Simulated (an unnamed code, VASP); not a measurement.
**One calculation of TiAl, two programs**

The input INCAR:

```
PREC = Accurate
ENCUT = 520
EDIFF = 1E-6
ISMEAR = 0
SIGMA = 0.15
LREAL = False
LASPH = True
NELM = 60
ALGO = Normal
ISIF = 2
LWAVE = False
LCHARG = False
GGA = CA
NBANDS = 14
```

File KPOINTS:

```
Automatic mesh
0
Gamma
  21 21 12
```

POSCAR

```
TiAl
1.0
    2.6946785905      0.0000000000      0.0000000000
   -1.3473392953      2.3336601144      0.0000000000
    0.0000000000      0.0000000000      4.3985304247
Ti Al
1 1
Direct
    0.0000000000      0.0000000000      0.0000000000
    0.3333333333      0.6666666667      0.5000000000
```

Input for the unnamed code:

```yaml
crystal:
  lattice:
    - [2.6946785905, 0.0, 0.0]
    - [-1.3473392953, 2.3336601144, 0.0]
    - [0.0, 0.0, 4.3985304247]
  atoms:
    - { symbol: Ti, position: [0.0, 0.0, 0.0] }
    - { symbol: Al, position: [0.3333333333, 0.6666666667, 0.5] }
basis:
  ecutwfc: 520.0
kpoints:
  mp_grid: { grid: [21, 21, 12] }
hamiltonian:
  xc: lda
  pseudopotentials: { kind: paw, paw: { folder: soft_1 } }
scf:
  occupations: { method: gaussian, width: 0.15 }
  lower_state_search: "off"
output:
  forces: true
  stress: true
  eigenvalues: true
```

Alike in both runs: task single point; functional LDA; k mesh 21 × 21 × 12; occupations gaussian, width 0.15 eV; no spin polarisation.

```csv
,VASP,unnamed code
version,VASP 6.6.1,unnamed code
potentials or method,"VASP PAW LDA potentials, release 64 (Ti_sv, Al)","scalar-relativistic, plane waves, PAW"
plane-wave cutoff (eV),520,520
valence electrons in the cell,15,15
```

VASP gave:

- gap on the k mesh at the Fermi level (eV): none
- pressure (GPa): 19.2
- traceless stress, the component that is largest in VASP (GPa): 2.55

Question: Estimate the unnamed code's values.

Answer: gap on the k mesh at the Fermi level (eV): none; pressure (GPa): 19.1; traceless stress, the component that is largest in VASP (GPa): 2.43.

The unnamed code warns that its potentials were made for another functional, while VASP's fit it. LDA's correlation is that of Perdew and Zunger in VASP and of Perdew and Wang (1992) in the unnamed code. A gap of «none» marks a metal or a gap that the smearing closes.

How long it took:

|  | unnamed code | VASP |
| --- | --- | --- |
| wall time | 13 s | not given |
| run on | 2 threads | 1 core |
| processor | Arm Neoverse N1 | Intel Xeon 6975P-C (Granite Rapids) |
| launch command | `dft run input.yaml --threads 2 --pin off --max-ram 4096MiB --backend cpu --events-out ev --progress --plain --runs-dir out` | `mpirun -np 1 vasp_std > vasp.out` |

Each time is that of a single run on a shared host, so it is rough. A run may also have computed things that aren't shown. The unnamed code was a development build.
